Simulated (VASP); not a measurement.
Wanted: the native input for a VASP 6.6.1 run.

* Task: single point
* Functional: PBE
* Potentials or basis: VASP PAW PBE potentials, release 64 (Si, B)
* Cutoff: 500 eV
* k mesh: 4 × 4 × 5
* Occupations: gaussian, width 0.2 eV
* Spin: no spin polarisation
* Dipole correction: no
* Further INCAR settings: ALGO = Normal; EDIFF = 1e-06; NBANDS = 18

The structure of SiB5 lies in POSCAR:

```
SiB5
1.0
    4.4085292555      0.0000000000      0.0000000000
   -2.2042646277      3.8178983285      0.0000000000
    0.0000000000      0.0000000000      2.7774608186
Si B
1 5
Direct
    0.0000000000      0.0000000000      0.0000000000
    0.5000000000      0.0000000000      0.5000000000
    0.5000000000      0.5000000000      0.5000000000
    0.0000000000      0.5000000000      0.5000000000
    0.3333333333      0.6666666667      0.0000000000
    0.6666666667      0.3333333333      0.0000000000
```

The cell was generated, and may not be a known phase.

The input as run:

INCAR

```
  PREC = Accurate
  ENCUT = 500
  EDIFF = 1E-6
  ISMEAR = 0
  SIGMA = 0.2
  LREAL = False
  LASPH = True
  NELM = 120
  ALGO = Normal
  ISIF = 2
  LWAVE = False
  LCHARG = True
  GGA = PE
  LELF = True
  LVHAR = True
  NBANDS = 18
  GGA_COMPAT = False
```

KPOINTS

```
regular mesh
0
Gamma
  4 4 5
```

Potentials or basis: VASP PAW PBE potentials, release 64 (Si, B).

Command:

```console
$ cat potpaw_PBE.64/Si/POTCAR potpaw_PBE.64/B/POTCAR > POTCAR
$ mpirun -np 1 vasp_std > vasp.out
```

It gave:

```yaml
Pressure: -0.1 GPa
Band_gap_on_the_k_mesh: zero (an odd number of electrons rules out a gap without spin polarisation)
```

Caveat: the k points lie up to 0.45 Å⁻¹ apart, too coarse for converged energies and pressures of a metal.

Wall time 6.2 s on 1 thread of Intel(R) Xeon(R) Platinum 8375C CPU @ 2.90GHz (Ice Lake), on a shared host, peak memory 0.14 GiB.
